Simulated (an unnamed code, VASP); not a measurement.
Ti in VASP and in the unnamed code

```
Ti
1.0
     0.00000    2.06045    1.96910
     2.06045    0.00000    1.96910
     2.06045    2.06045    0.00000
Ti
1
Direct
  0.00000 0.00000 0.00000
```

Change from the starting cell: strain +0.015 along x and y, -0.030 along z, atoms carried along.

Alike in both runs: task single point; functional r2SCAN; k mesh 20 × 20 × 20; occupations gaussian, width 0.15 eV; no spin polarisation.

|  | VASP | unnamed code |
| --- | --- | --- |
| version | VASP 6.6.1 | unnamed code |
| potentials or method | VASP PAW PBE potentials, release 64 (Ti_sv) | scalar-relativistic, plane waves, PAW |
| plane-wave cutoff (eV) | 520 | 500 |
| valence electrons in the cell | 12 | 12 |

The unnamed code gave:

```
gap on the k mesh at the Fermi level (eV)                     : none
pressure (GPa)                                                : 4.5
traceless stress, the component that is largest in VASP (GPa) : 0.97
```

What did VASP give for the same quantities?

gap on the k mesh at the Fermi level (eV): none; pressure (GPa): 4.9; traceless stress, the component that is largest in VASP (GPa): 0.98.

VASP's potentials were made for PBE, not for r2SCAN. A gap of «none» marks a metal or a gap that the smearing closes.

Cost of the runs:

|  | VASP | unnamed code |
| --- | --- | --- |
| wall time | not given | 12 s |
| run on | 1 core | 1 thread |
| processor | Intel Xeon Platinum 8488C (Sapphire Rapids) | Arm Neoverse V2 |
| launch command | `mpirun -np 1 vasp_std > vasp.out` | `dft run input.yaml --threads 1 --pin off --max-ram 2560MiB --backend cpu --events-out ev --progress --plain --runs-dir out` |

Each time is that of a single run on a host shared with other jobs, which can slow it. A run may also have computed things that aren't shown. The unnamed code was a development build.
